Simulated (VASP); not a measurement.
CaF2, 6 atoms in the cell. The structure is orthorhombic, space group Pmc2_1 (No. 26). Conventional cell: a = 3.470 Å, b = 4.107 Å, c = 5.876 Å, α = 90.00°, β = 90.00°, γ = 90.00°. Ca (site symmetry m) has 7 F at 2.19 to 2.39 Å within 2.9 Å. F (site symmetry m) has 4 Ca at 2.37 to 2.39 Å and 8 F at 2.66 to 3.03 Å within 3.1 Å. Within 3.2 Å of F (site symmetry m) lie 3 Ca at 2.19 to 2.28 Å and 8 F at 2.66 to 3.13 Å. 

- Program: VASP 6.6.1
- Task: single point
- Functional: PBEsol
- Potentials or basis: VASP PAW PBE potentials, release 64 (Ca_sv, F)
- Cutoff: 600 eV
- k mesh: 8 × 7 × 5
- Occupations: fermi-dirac, width 0.05 eV
- Spin: no spin polarisation
- Dipole correction: no
- Further INCAR settings: ALGO = Normal; EDIFF = 1e-06; NBANDS = 33

Potentials or basis: VASP PAW PBE potentials, release 64 (Ca_sv, F).

Launch:

```bash
$ cat potpaw_PBE.64/Ca_sv/POTCAR potpaw_PBE.64/F/POTCAR > POTCAR
$ mpirun -np 1 vasp_std > vasp.out
```

Hardware: 1 thread of Oxide Virtual Turin-like Processor, on a shared host.

Question: How long does it take, and how much memory?

Answer: Run time: 3.9 min on 1 thread of Oxide Virtual Turin-like Processor, with other jobs on the host, peak memory 0.26 GiB. Counts: scf iterations 15, k points 60.
